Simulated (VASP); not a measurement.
YbBe5: single point with PBE

The system is YbBe5.

```
Yb Be
1.0
     0.00000    3.19599    3.19599
     3.19599    0.00000    3.19599
     3.19599    3.19599    0.00000
Yb Be
1 5
Direct
  0.00000 0.00000 0.00000
  0.25000 0.25000 0.25000
  0.12959 0.62347 0.62347
  0.62347 0.62347 0.62347
  0.62347 0.62347 0.12959
  0.62347 0.12959 0.62347
```

```yaml
Program: VASP 6.6.1
Task: single point
Functional: PBE
Potentials_or_basis: VASP PAW PBE potentials, release 64 (Yb, Be)
Cutoff: 520 eV
k_mesh: 6 × 6 × 6
Occupations: gaussian, width 0.1 eV
Spin: no spin polarisation
Dipole_correction: no
Further_INCAR_settings: ALGO = Normal; EDIFF = 1e-06; NBANDS = 26
```

| Quantity | Value |
| --- | --- |
| Pressure | 6.0 GPa |
| Largest force | 0.011 eV/Å |
| Band gap on the k mesh | zero (band 17 reaches 5.44 eV, above the bottom of band 18 at 4.44 eV) |

Forces on the atoms (eV/Å):
```
Yb   0.000  0.000  0.000
Be   0.000  0.000  0.000
Be   0.006 -0.006 -0.006
Be   0.006  0.006  0.006
Be  -0.006 -0.006  0.006
Be  -0.006  0.006 -0.006
```

Levels at points of the mesh, in eV from the Fermi level:
| k point | band 13 | band 14 | band 15 | band 16 | band 17 | band 18 | band 19 | band 20 | band 21 | band 22 |
| --- | --- | --- | --- | --- | --- | --- | --- | --- | --- | --- |
| (0.00, 0.00, 0.00) | -0.59 | -0.59 | -0.54 | -0.51 | -0.51 | -0.51 | 1.83 | 1.83 | 1.83 | 2.31 |
| (0.50, 0.00, 0.00) | -0.55 | -0.55 | -0.50 | -0.43 | 0.09 | 0.09 | 1.18 | 1.84 | 1.84 | 4.89 |
| (0.50, 0.50, 0.00) | -0.56 | -0.55 | -0.54 | -0.44 | -0.44 | 1.62 | 2.63 | 2.63 | 3.74 | 4.83 |

Wall time 2.2 min on 1 thread of Intel(R) Xeon(R) Platinum 8259CL CPU @ 2.50GHz (Skylake/Cascade Lake), on a shared host, peak memory 0.22 GiB.

Caveat: spin-orbit coupling is left out, which moves the levels of the heavy elements; without U or exact exchange the f levels are misplaced, which can close gaps and shift moments and volumes. Spin polarisation is off, so any magnetic state and its effect on volume and gap are missing.
